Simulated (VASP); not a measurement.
Input of a VASP 6.6.1 run:

INCAR

```
PREC = Accurate ; ENCUT = 600
EDIFF = 1E-7 ; ISMEAR = -1
SIGMA = 0.15 ; LREAL = False
LASPH = True ; NELM = 120
ALGO = Normal ; ISIF = 3
LWAVE = False ; LCHARG = False
GGA = PE ; IBRION = 2
NSW = 80 ; EDIFFG = -0.001
GGA_COMPAT = False ; NELMIN = 4
```

The input KPOINTS:

```
regular mesh
0
Gamma
  10 10 10
```

POSCAR

```
Al4NiPd3
1.0
   -3.0373203000      3.0373203000      3.0373203000
    3.0373203000     -3.0373203000      3.0373203000
    3.0373203000      3.0373203000     -3.0373203000
Al Ni Pd
4 1 3
Direct
    0.5000000000      0.5000000000      0.5000000000
    0.0000000000      0.5000000000      0.0000000000
    0.5000000000      0.0000000000      0.0000000000
    0.0000000000      0.0000000000      0.5000000000
    0.0000000000      0.0000000000      0.0000000000
    0.5000000000      0.0000000000      0.5000000000
    0.0000000000      0.5000000000      0.5000000000
    0.5000000000      0.5000000000      0.0000000000
```

Potentials or basis: VASP PAW PBE potentials, release 64 (Al, Ni, Pd).

Launch:

```console
$ cat potpaw_PBE.64/Al/POTCAR potpaw_PBE.64/Ni/POTCAR potpaw_PBE.64/Pd/POTCAR > POTCAR
$ mpirun -np 1 vasp_std > vasp.out
```

(1) What does it give for the space group after relaxing (to 0.1 Å)?

(2) Predict the relaxed volume.

(3) Predict the relaxed cell.

(4) Estimate the band gap on the k mesh.

Results:

(1) Im-3m (No. 229).

(2) 14.02 Å³/atom.

(3) a = 5.262 Å, b = 5.262 Å, c = 5.262 Å, α = 109.47°, β = 109.47°, γ = 109.47°.

(4) zero (bands 26 and 27 overlap by 2.96 eV).

Cost: the PBE cell relaxation behind this (8 atoms in its input) took 4.3 min of wall time on one MPI rank of virtual AMD Turin. The host was shared with other jobs, which can slow a run.
